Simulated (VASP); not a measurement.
# Na4AlO (P-43m) in VASP: single point with PBE

Aim: the single point of Na4AlO with PBE.

Everything below comes from runs of VASP 6.6.1. Logs are shortened: lines on timing, memory, paths and dates and some standing lists are left out, and cuts for length are marked.

### Step 1. The cell of the first run

The structure is cubic, space group P-43m (No. 215). The conventional cell has a = 5.922 Å, b = 5.922 Å, c = 5.922 Å, α = 90.00°, β = 90.00°, γ = 90.00°. Within 2.8 Å of Na (site symmetry 3m) lie 1 O at 2.10 Å. Within 4.0 Å of Al (site symmetry -43m) lie 4 Na at 3.03 Å. Within 2.8 Å of O (site symmetry -43m) lie 4 Na at 2.10 Å.

The cell was generated, and may not be a known phase.

### Step 2. Single point, PBE

INCAR reads:

```
SYSTEM = Na4AlO
PREC = Accurate
ENCUT = 600
EDIFF = 1E-6
ISMEAR = 0
SIGMA = 0.2
LREAL = .False.
LASPH = .True.
NELM = 120
ALGO = Normal
ISIF = 2
LWAVE = .False.
LCHARG = .False.
GGA = PE
NBANDS = 28
GGA_COMPAT = .False.
```

KPOINTS reads:

```
Automatic mesh
0
Gamma
  4 4 4
  0 0 0
```

POSCAR reads:

```
Na4AlO
1.0
    5.9219217600      0.0000000000      0.0000000000
    0.0000000000      5.9219217600      0.0000000000
    0.0000000000      0.0000000000      5.9219217600
Na Al O
4 1 1
Direct
    0.2950963495      0.2950963495      0.2950963495
    0.7049036505      0.7049036505      0.2950963495
    0.7049036505      0.2950963495      0.7049036505
    0.2950963495      0.7049036505      0.7049036505
    0.0000000000      0.0000000000      0.0000000000
    0.5000000000      0.5000000000      0.5000000000
```

Potentials or basis: VASP PAW PBE potentials, release 64 (Na_pv, Al, O).

Started as:

```console
$ cat potpaw_PBE.64/Na_pv/POTCAR potpaw_PBE.64/Al/POTCAR potpaw_PBE.64/O/POTCAR > POTCAR
$ mpirun -np 1 vasp_std > vasp.out
```

OUTCAR:

```text
SYSTEM = Na4AlO
   PREC = Accurate
   ENCUT = 600
   EDIFF = 1E-6
   ISMEAR = 0
   LREAL = .False.
   LASPH = .True.
   NELM = 120
   ISIF = 2
   GGA = PE

 ion  position               nearest neighbor table
   1  0.295  0.295  0.295-   6 2.10   5 3.03
   2  0.705  0.705  0.295-   6 2.10   5 3.03
   3  0.705  0.295  0.705-   6 2.10   5 3.03
   4  0.295  0.705  0.705-   6 2.10   5 3.03
   5  0.000  0.000  0.000-   1 3.03   2 3.03   3 3.03   4 3.03
   6  0.500  0.500  0.500-   1 2.10   2 2.10   3 2.10   4 2.10

  LATTYP: Found a simple cubic cell.
 ALAT       =     5.9219217600

  Lattice vectors:

 A1 = (   5.9219217600,   0.0000000000,   0.0000000000)
 A2 = (   0.0000000000,   5.9219217600,   0.0000000000)
 A3 = (   0.0000000000,   0.0000000000,   5.9219217600)

Analysis of symmetry for initial positions (statically):
=====================================================================
 Subroutine PRICEL returns:
 Original cell was already a primitive cell.

 Routine SETGRP: Setting up the symmetry group for a
 simple cubic supercell.

 Subroutine GETGRP returns: Found 24 space group operations
 (whereof 24 operations were pure point group operations)
 out of a pool of 48 trial point group operations.

The static configuration has the point symmetry T_d .

Analysis of symmetry for dynamics (positions and initial velocities):
=====================================================================
 Subroutine PRICEL returns:
 Original cell was already a primitive cell.

 Routine SETGRP: Setting up the symmetry group for a
 simple cubic supercell.

 Subroutine GETGRP returns: Found 24 space group operations
 (whereof 24 operations were pure point group operations)
 out of a pool of 48 trial point group operations.

The dynamic configuration has the point symmetry T_d .

 Subroutine INISYM returns: Found 24 space group operations
 (whereof 24 operations are pure point group operations),
 and found     1 'primitive' translations

----------------------------------------------------------------------------------------

                                     Primitive cell

  volume of cell :     207.6768

  direct lattice vectors                    reciprocal lattice vectors
     5.921921760  0.000000000  0.000000000     0.168864102  0.000000000  0.000000000
     0.000000000  5.921921760  0.000000000     0.000000000  0.168864102  0.000000000
     0.000000000  0.000000000  5.921921760     0.000000000  0.000000000  0.168864102

[... 79 lines left out ...]
   NSW    =      0    number of steps for IOM
   IBRION =     -1    ionic relax: 0-MD 1-quasi-New 2-CG
   NFREE  =      0    steps in history (QN), initial steepest desc. (CG)
   ISIF   =      2    stress and relaxation
   ISYM   =      2    0-nonsym 1-usesym 2-fastsym
   POTIM  = 0.5000    time-step for ionic-motion
   TEBEG  =    0.0;   TEEND  =   0.0 temperature during run
   PSTRESS=    0.0 pullay stress
   NELECT =      37.0000    total number of electrons
   NUPDOWN=      -1.0000    fix difference up-down
   EMIN   =  10.00;   EMAX   =-10.00  energy-range for DOS
   EFERMI =   0.00;   METHOD = LEGACY
   ISMEAR =     0;   SIGMA  =   0.20  broadening in eV -4-tet -1-fermi 0-gaus
   EFERMI_NEDOS =   21; number of points for ismear=-14 and -15
   IALGO  =     38    algorithm
   IMIX   =      4    mixing-type and parameters
     AMIX     =   0.40;   BMIX     =  1.00
     AMIX_MAG =   1.60;   BMIX_MAG =  1.00
  volume/ion in A,a.u.               =      34.61       233.58
  Fermi-wavevector in a.u.,A,eV,Ry     =   0.921183  1.740784 11.545615  0.848579
  Thomas-Fermi vector in A             =   2.046572
   LORBIT       =      0    0 simple, 1 ext, 2 COOP (PROOUT), +10 PAW based schemes
   GGA     = PE    functional components
   LHFCALC =     F    Hartree Fock is set to
   AEXX    =    0.0000 exact exchange contribution
   IVDW    =     0    specifies the selected vdW correction
   LEPSILON=     F    determine dielectric tensor
   LRPA    =     F    only Hartree local field effects (RPA)
 non-spin polarized calculation
 Gauss-broadening in eV      SIGMA  =   0.20
  energy-cutoff  :      600.00
  volume of cell :      207.68
 maximum number of plane-waves:      6968
 NGX is ok and might be reduce to    48

 number of electron      36.9999999 magnetization

 Free energy of the ion-electron system (eV)
  ---------------------------------------------------
  ext. energy  EPLUGINS =         0.00000000
  ---------------------------------------------------
  free energy    TOTEN  =       -14.84941140 eV

  energy without entropy =      -14.73312119  energy(sigma->0) =      -14.79126629

 E-fermi :  -0.2045     XC(G=0):  -6.3402

 val. band max:       -0.4572588512   @ k =   0.5000   0.5000   0.0000
 cond. band min:      -0.1812806359   @ k =   0.2500   0.2500   0.0000
 fundamental gap:      0.2759782153
 Fermi energy:        -0.2045248827

 k-point     1 :       0.0000    0.0000    0.0000
  band No.  band energies     occupation
      1     -23.9244      2.00000
      2     -23.9244      2.00000
      3     -23.9183      2.00000
      4     -23.9183      2.00000
      5     -23.9183      2.00000
      6     -23.9101      2.00000
[... 299 lines left out ...]
     27       5.4343      0.00000
     28       7.0134      0.00000

------------------------ aborting loop because EDIFF is reached ----------------------------------------

  FORCE on cell =-STRESS in cart. coord.  units (eV):
  Direction    XX          YY          ZZ          XY          YZ          ZX
  --------------------------------------------------------------------------------------
  -------------------------------------------------------------------------------------
  Total        0.5707062      0.5707062      0.5707062     -0.0000000      0.0000000      0.0000000
  in kB        4.4028633      4.4028633      4.4028633     -0.0000000      0.0000000      0.0000000
  external PRESSURE =       4.4028633 kB  Pullay stress =       0.0000000 kB

 VOLUME and BASIS-vectors are now :
 -----------------------------------------------------------------------------
  energy-cutoff  :      600.00
  volume of cell :      207.68
      direct lattice vectors                 reciprocal lattice vectors
     5.921921760  0.000000000  0.000000000     0.168864102  0.000000000  0.000000000
     0.000000000  5.921921760  0.000000000     0.000000000  0.168864102  0.000000000
     0.000000000  0.000000000  5.921921760     0.000000000  0.000000000  0.168864102

 POSITION                                       TOTAL-FORCE (eV/Angst)
 -----------------------------------------------------------------------------------
      1.74754      1.74754      1.74754        -0.072949     -0.072949     -0.072949
      4.17438      4.17438      1.74754         0.072949      0.072949     -0.072949
      4.17438      1.74754      4.17438         0.072949     -0.072949      0.072949
      1.74754      4.17438      4.17438        -0.072949      0.072949      0.072949
      0.00000      0.00000      0.00000         0.000000     -0.000000     -0.000000
      2.96096      2.96096      2.96096        -0.000000     -0.000000     -0.000000
 -----------------------------------------------------------------------------------
    total drift:                               -0.000000     -0.000000     -0.000000

  FREE ENERGIE OF THE ION-ELECTRON SYSTEM (eV)
  ---------------------------------------------------
  free  energy   TOTEN  =       -14.8494114016 eV

  energy  without entropy=      -14.7331211859  energy(sigma->0) =      -14.79126629
```

Run time: 56 s. Hardware: 1 thread of Intel Xeon 8481C, shared host; peak memory 0.34 GiB.

What came out:

```
Free energy            : -14.8494 eV
Pressure               : 0.4 GPa
Largest force          : 0.126 eV/Å
Band gap on the k mesh : zero (an odd number of electrons rules out a gap without spin polarisation)
```

Forces in eV/Å, atoms in the order of the input:
```
Na  -0.073 -0.073 -0.073
Na   0.073  0.073 -0.073
Na   0.073 -0.073  0.073
Na  -0.073  0.073  0.073
Al   0.000  0.000  0.000
O    0.000  0.000  0.000
```

Levels at points of the mesh, in eV from the Fermi level:
```
           k point  band 14  band 15  band 16  band 17  band 18  band 19  band 20  band 21  band 22  band 23
(0.00, 0.00, 0.00)    -4.58    -1.41    -1.41    -1.41     0.62     0.62     0.62     0.74     2.10     2.10
(0.50, 0.00, 0.00)    -4.43    -1.45    -1.36    -1.36    -1.02     0.68     0.68     1.93     2.87     3.26
(0.50, 0.50, 0.00)    -4.27    -1.70    -1.70    -1.34    -0.25    -0.25     0.86     1.41     2.69     3.79
(0.50, 0.50, 0.50)    -4.13    -1.51    -1.51    -1.51    -0.33    -0.33    -0.33     2.20     2.20     2.20
```

The gap in the log of VASP goes by the Fermi energy; the results here count the filled bands.